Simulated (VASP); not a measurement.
# Ge2As (P6/mmm) in VASP: relaxation of cell and atoms with PBE

Aim: the relaxation of cell and atoms of Ge2As with PBE.

Program: VASP 6.6.1. These are calculated values, not measurements. Logs are shortened: lines on timing, memory, paths and dates and some standing lists are left out, and cuts for length are marked.

### 1 The cell of the first run

The structure is hexagonal, space group P6/mmm (No. 191). Conventional cell: a = 3.805 Å, b = 3.805 Å, c = 5.643 Å, α = 90.00°, β = 90.00°, γ = 120.00°. Within 2.9 Å of Ge (site symmetry -6m2) lie 3 Ge at 2.20 Å. Within 4.7 Å of As (site symmetry 6/mmm) lie 12 Ge at 3.58 Å and 6 As at 3.81 Å.

The cell was generated, and may not be a known phase.

### 2 Relaxation of cell and atoms, PBE

INCAR

```
  ALGO = Normal
  EDIFF = 1E-7
  EDIFFG = -0.08
  ENCUT = 500
  GGA = PE
  GGA_COMPAT = F
  IBRION = 2
  ISIF = 3
  ISMEAR = 0
  LASPH = T
  LCHARG = F
  LREAL = F
  LWAVE = F
  NELM = 120
  NELMIN = 4
  NSW = 36
  PREC = Accurate
  SIGMA = 0.2
```

KPOINTS

```
k-points
0
Gamma
  6 6 4
```

POSCAR

```
Ge2As
1.0
    3.8054460400      0.0000000000      0.0000000000
   -1.9027230200      3.2956129500      0.0000000000
    0.0000000000      0.0000000000      5.6426529300
Ge As
2 1
Direct
    0.3333333300      0.6666666700      0.5000000000
    0.6666666700      0.3333333300      0.5000000000
    0.0000000000      0.0000000000      0.0000000000
```

Potentials or basis: VASP PAW PBE potentials, release 64 (Ge_d, As).

Run with:

```sh
cat potpaw_PBE.64/Ge_d/POTCAR potpaw_PBE.64/As/POTCAR > POTCAR
mpirun -np 1 vasp_std > vasp.out
```

OUTCAR:

```text
EDIFF = 1E-7
   EDIFFG = -0.08
   ENCUT = 500
   GGA = PE
   IBRION = 2
   ISIF = 3
   ISMEAR = 0
   LASPH = T
   LREAL = F
   NELM = 120
   NELMIN = 4
   NSW = 36
   PREC = Accurate

 ion  position               nearest neighbor table
   1  0.333  0.667  0.500-   2 2.20   2 2.20   2 2.20
   2  0.667  0.333  0.500-   1 2.20   1 2.20   1 2.20
   3  0.000  0.000  0.000-

  LATTYP: Found a hexagonal cell.
 ALAT       =     3.8054460400
 C/A-ratio  =     1.4827835872

  Lattice vectors:

 A1 = (   3.8054460400,   0.0000000000,   0.0000000000)
 A2 = (  -1.9027230200,   3.2956129500,   0.0000000000)
 A3 = (   0.0000000000,   0.0000000000,   5.6426529300)

Analysis of symmetry for initial positions (statically):
=====================================================================
 Subroutine PRICEL returns:
 Original cell was already a primitive cell.

 Routine SETGRP: Setting up the symmetry group for a
 hexagonal supercell.

 Subroutine GETGRP returns: Found 24 space group operations
 (whereof 24 operations were pure point group operations)
 out of a pool of 24 trial point group operations.

The static configuration has the point symmetry D_6h.

Analysis of symmetry for dynamics (positions and initial velocities):
=====================================================================
 Subroutine PRICEL returns:
 Original cell was already a primitive cell.

 Routine SETGRP: Setting up the symmetry group for a
 hexagonal supercell.

 Subroutine GETGRP returns: Found 24 space group operations
 (whereof 24 operations were pure point group operations)
 out of a pool of 24 trial point group operations.

The dynamic configuration has the point symmetry D_6h.

 Subroutine INISYM returns: Found 24 space group operations
 (whereof 24 operations are pure point group operations),
 and found     1 'primitive' translations

----------------------------------------------------------------------------------------

                                     Primitive cell

  volume of cell :      70.7661

  direct lattice vectors                    reciprocal lattice vectors
     3.805446040  0.000000000  0.000000000     0.262781285  0.151716845  0.000000000
    -1.902723020  3.295612950  0.000000000     0.000000000  0.303433691  0.000000000
     0.000000000  0.000000000  5.642652930     0.000000000  0.000000000  0.177221603

  length of vectors
     3.805446040  3.805446046  5.642652930     0.303433691  0.303433691  0.177221603

  position of ions in fractional coordinates (direct lattice)
     0.333333330  0.666666670  0.500000000
     0.666666670  0.333333330  0.500000000
     0.000000000  0.000000000  0.000000000

  ion indices of the primitive-cell ions
   primitive index   ion index
                 1           1
                 2           2
                 3           3

----------------------------------------------------------------------------------------

 KPOINTS: k-points

Automatic generation of k-mesh.
 Grid dimensions read from file:
 generate k-points for:    6    6    4

 Generating k-lattice:

  Cartesian coordinates                     Fractional coordinates (reciprocal lattice)
     0.043796881  0.025286141  0.000000000     0.166666667  0.000000000  0.000000000
     0.000000000  0.050572282  0.000000000     0.000000000  0.166666667  0.000000000
     0.000000000  0.000000000  0.044305401     0.000000000  0.000000000  0.250000000

  Length of vectors
     0.050572282  0.050572282  0.044305401

  Shift w.r.t. Gamma in fractional coordinates (k-lattice)
     0.000000000  0.000000000  0.000000000

 Subroutine IBZKPT returns following result:
 ===========================================

 Found     21 irreducible k-points:

 Following reciprocal coordinates:
            Coordinates               Weight
  0.000000  0.000000  0.000000      1.000000
  0.166667  0.000000  0.000000      6.000000
  0.333333  0.000000  0.000000      6.000000
  0.500000  0.000000  0.000000      3.000000
  0.166667  0.166667  0.000000      6.000000
  0.333333  0.166667  0.000000     12.000000
[... 13 lines left out ...]
  0.333333  0.166667  0.500000     12.000000
  0.333333  0.333333  0.500000      2.000000
   k-points           NKPTS =     21   k-points in BZ     NKDIM =     21   number of bands    NBANDS=     20
   number of dos      NEDOS =    301   number of ions     NIONS =      3
   total plane-waves  NPLWV =  32928
   dimension x,y,z NGX =    28 NGY =   28 NGZ =   42
   dimension x,y,z NGXF=    56 NGYF=   56 NGZF=   84
   ions per type =               2   1
   NGX,Y,Z   is equivalent  to a cutoff of  12.23, 12.23, 12.37 a.u.
   NGXF,Y,Z  is equivalent  to a cutoff of  24.46, 24.46, 24.75 a.u.
 SYSTEM =  unknown system
   PREC   = accura    normal or accurate (medium, high low for compatibility)
   ISTART =      0    job   : 0-new  1-cont  2-samecut
   ICHARG =      2    charge: 1-file 2-atom 10-const
   ISPIN  =      1    spin polarized calculation?
   LNONCOLLINEAR =      F non collinear calculations
   LSORBIT =      F    spin-orbit coupling
   LASPH  =      T    aspherical Exc in radial PAW
   ENCUT  =  500.0 eV  36.75 Ry    6.06 a.u.   6.94  6.94 10.29*2*pi/ulx,y,z
   NELM   =    120;   NELMIN=  4; NELMDL= -5     # of ELM steps
   EDIFF  = 0.1E-06   stopping-criterion for ELM
   LREAL  =      F    real-space projection
   EDIFFG = -.8E-01   stopping-criterion for IOM
   NSW    =     36    number of steps for IOM
   IBRION =      2    ionic relax: 0-MD 1-quasi-New 2-CG
   NFREE  =      1    steps in history (QN), initial steepest desc. (CG)
   ISIF   =      3    stress and relaxation
   ISYM   =      2    0-nonsym 1-usesym 2-fastsym
   POTIM  = 0.5000    time-step for ionic-motion
   TEBEG  =    0.0;   TEEND  =   0.0 temperature during run
   PSTRESS=    0.0 pullay stress
   NELECT =      33.0000    total number of electrons
   NUPDOWN=      -1.0000    fix difference up-down
   EMIN   =  10.00;   EMAX   =-10.00  energy-range for DOS
   EFERMI =   0.00;   METHOD = LEGACY
   ISMEAR =     0;   SIGMA  =   0.20  broadening in eV -4-tet -1-fermi 0-gaus
   EFERMI_NEDOS =   21; number of points for ismear=-14 and -15
   IALGO  =     38    algorithm
   IMIX   =      4    mixing-type and parameters
     AMIX     =   0.40;   BMIX     =  1.00
     AMIX_MAG =   1.60;   BMIX_MAG =  1.00
  volume/ion in A,a.u.               =      23.59       159.18
  Fermi-wavevector in a.u.,A,eV,Ry     =   1.269515  2.399035 21.928073  1.611668
  Thomas-Fermi vector in A             =   2.402552
   LORBIT       =      0    0 simple, 1 ext, 2 COOP (PROOUT), +10 PAW based schemes
   GGA     = PE    functional components
   LHFCALC =     F    Hartree Fock is set to
   AEXX    =    0.0000 exact exchange contribution
   IVDW    =     0    specifies the selected vdW correction
   LEPSILON=     F    determine dielectric tensor
   LRPA    =     F    only Hartree local field effects (RPA)
 conjugate gradient relaxation of ions
 non-spin polarized calculation
 Gauss-broadening in eV      SIGMA  =   0.20
  energy-cutoff  :      500.00
  volume of cell :       70.77
 maximum number of plane-waves:      1808
 NGX is ok and might be reduce to    28

--------------------------------------- Ionic step        1  -------------------------------------------

 number of electron      32.9999990 magnetization

 Free energy of the ion-electron system (eV)
  ---------------------------------------------------
  ext. energy  EPLUGINS =         0.00000000
  ---------------------------------------------------
  free energy    TOTEN  =       -10.30187029 eV

  energy without entropy =      -10.25067723  energy(sigma->0) =      -10.27627376

------------------------ aborting loop because EDIFF is reached ----------------------------------------

  FORCE on cell =-STRESS in cart. coord.  units (eV):
  Direction    XX          YY          ZZ          XY          YZ          ZX
  --------------------------------------------------------------------------------------
  -------------------------------------------------------------------------------------
  Total        6.8514157      6.8514158     -3.2085980      0.0000000      0.0000000      0.0000000
  in kB      155.1192855    155.1192862    -72.6441720      0.0000000      0.0000000      0.0000000
  external PRESSURE =      79.1981332 kB  Pullay stress =       0.0000000 kB

 VOLUME and BASIS-vectors are now :
 -----------------------------------------------------------------------------
  energy-cutoff  :      500.00
  volume of cell :       70.77
      direct lattice vectors                 reciprocal lattice vectors
     3.805446040  0.000000000  0.000000000     0.262781285  0.151716845  0.000000000
    -1.902723020  3.295612950  0.000000000     0.000000000  0.303433691  0.000000000
     0.000000000  0.000000000  5.642652930     0.000000000  0.000000000  0.177221603
[... 75 lines left out ...]
 POSITION                                       TOTAL-FORCE (eV/Angst)
 -----------------------------------------------------------------------------------
     -0.00000      2.44492      2.67228        -0.000000      0.000000     -0.000000
      2.11736      1.22246      2.67228         0.000000     -0.000000      0.000000
     -0.00000      0.00000      0.00000        -0.000000      0.000000      0.000000
 -----------------------------------------------------------------------------------
    total drift:                                0.000000      0.000000      0.000000

  FREE ENERGIE OF THE ION-ELECTRON SYSTEM (eV)
  ---------------------------------------------------
  free  energy   TOTEN  =       -11.0608861082 eV

  energy  without entropy=      -10.9935680747  energy(sigma->0) =      -11.02722709

--------------------------------------- Ionic step        4  -------------------------------------------

 number of electron      33.0000015 magnetization

 E-fermi :   3.6407     XC(G=0):  -9.5423

 val. band max:        3.5027006723   @ k =   0.3333   0.0000   0.5000
 cond. band min:       3.6567984694   @ k =   0.0000   0.0000   0.5000
 fundamental gap:      0.1540977971
 Fermi energy:         3.6407049045

 k-point     1 :       0.0000    0.0000    0.0000
  band No.  band energies     occupation
      1     -21.4738      2.00000
      2     -21.4023      2.00000
      3     -21.4023      2.00000
      4     -21.3858      2.00000
      5     -21.3858      2.00000
      6     -21.2932      2.00000
[... 12 lines left out ...]
     19       6.6394      0.00000
     20       7.9972      0.00000
[... 628 lines left out ...]
 POSITION                                       TOTAL-FORCE (eV/Angst)
 -----------------------------------------------------------------------------------
     -0.00000      2.67525      1.57048         0.000000     -0.000000      0.000000
      2.31684      1.33763      1.57048        -0.000000      0.000000     -0.000000
     -0.00000      0.00000      0.00000         0.000000     -0.000000     -0.000000
 -----------------------------------------------------------------------------------
    total drift:                                0.000000      0.000000      0.000000

  FREE ENERGIE OF THE ION-ELECTRON SYSTEM (eV)
  ---------------------------------------------------
  free  energy   TOTEN  =       -12.5656474572 eV

  energy  without entropy=      -12.5380510611  energy(sigma->0) =      -12.55184926

--------------------------------------- Ionic step        9  -------------------------------------------

 number of electron      33.0000037 magnetization

 Free energy of the ion-electron system (eV)
  ---------------------------------------------------
  ext. energy  EPLUGINS =         0.00000000
  ---------------------------------------------------
  free energy    TOTEN  =       -12.56680457 eV

  energy without entropy =      -12.53790183  energy(sigma->0) =      -12.55235320

 E-fermi :   6.2774     XC(G=0): -10.9634

 val. band max:        6.2745146206   @ k =   0.1667   0.1667   0.2500
 cond. band min:       6.4068142437   @ k =   0.1667   0.0000   0.2500
 fundamental gap:      0.1322996231
 Fermi energy:         6.2774139494

 k-point     1 :       0.0000    0.0000    0.0000
  band No.  band energies     occupation
      1     -18.5305      2.00000
      2     -18.4572      2.00000
      3     -18.4572      2.00000
      4     -18.4537      2.00000
      5     -18.4537      2.00000
      6     -18.4375      2.00000
[... 12 lines left out ...]
     19      11.7466      0.00000
     20      12.3221      0.00000
[... 480 lines left out ...]
 POSITION                                       TOTAL-FORCE (eV/Angst)
 -----------------------------------------------------------------------------------
     -0.00000      2.68436      1.56240         0.000000     -0.000000      0.000000
      2.32472      1.34218      1.56240        -0.000000      0.000000     -0.000000
     -0.00000      0.00000      0.00000         0.000000     -0.000000     -0.000000
 -----------------------------------------------------------------------------------
    total drift:                                0.000000      0.000000      0.000000

  FREE ENERGIE OF THE ION-ELECTRON SYSTEM (eV)
  ---------------------------------------------------
  free  energy   TOTEN  =       -12.5668045737 eV

  energy  without entropy=      -12.5379018346  energy(sigma->0) =      -12.55235320

 reached required accuracy - stopping structural energy minimisation
```

Wall time 3.2 min (1 thread of Intel Xeon 8481C, shared host); peak memory 0.2 GiB.

Results:

```yaml
Free_energy: -12.5668 eV
Relaxed_volume: 19.50 Å³/atom
Relaxed_cell: a = 4.649 Å, b = 4.649 Å, c = 3.125 Å, α = 90.00°, β = 90.00°, γ = 120.00°
Space_group_after_relaxing_to_0.1_Å: P6/mmm (No. 191)
Energy_gained_by_relaxing: 755.0 meV/atom
Ionic_steps: 9
Pressure_after_relaxing: -0.3 GPa
Band_gap_on_the_k_mesh: zero (an odd number of electrons rules out a gap without spin polarisation)
```

The path:
```
step  energy change (eV)  largest force (eV/Å)  pressure (GPa)  volume (Å³)
   1              0.0000                0.0000            7.92        70.77
   2             -0.7577                0.0000           -4.45        82.72
   3             -0.7590                0.0000           -4.57        83.00
   4             -1.1887                0.0000           -3.90        76.83
   5             -2.0627                0.0000            4.85        56.64
   6             -2.2427                0.0000           -1.13        58.92
   7             -2.2639                0.0000           -0.45        58.59
   8             -2.2638                0.0000           -0.06        58.40
   9             -2.2649                0.0000           -0.25        58.50
```

Final structure:
```
Ge As
1.0
     4.64945    0.00000    0.00000
    -2.32472    4.02654    0.00000
     0.00000    0.00000    3.12480
Ge As
2 1
Direct
  0.33333 0.66667 0.50000
  0.66667 0.33333 0.50000
  0.00000 0.00000 0.00000
```

Caveat: the volume moved by over 15 % at a fixed basis, so the end points are rough; an odd number of electrons without spin polarisation forces a metal; a magnetic or distorted state may lie lower.

The gap in the log of VASP goes by the Fermi energy; the results here count the filled bands.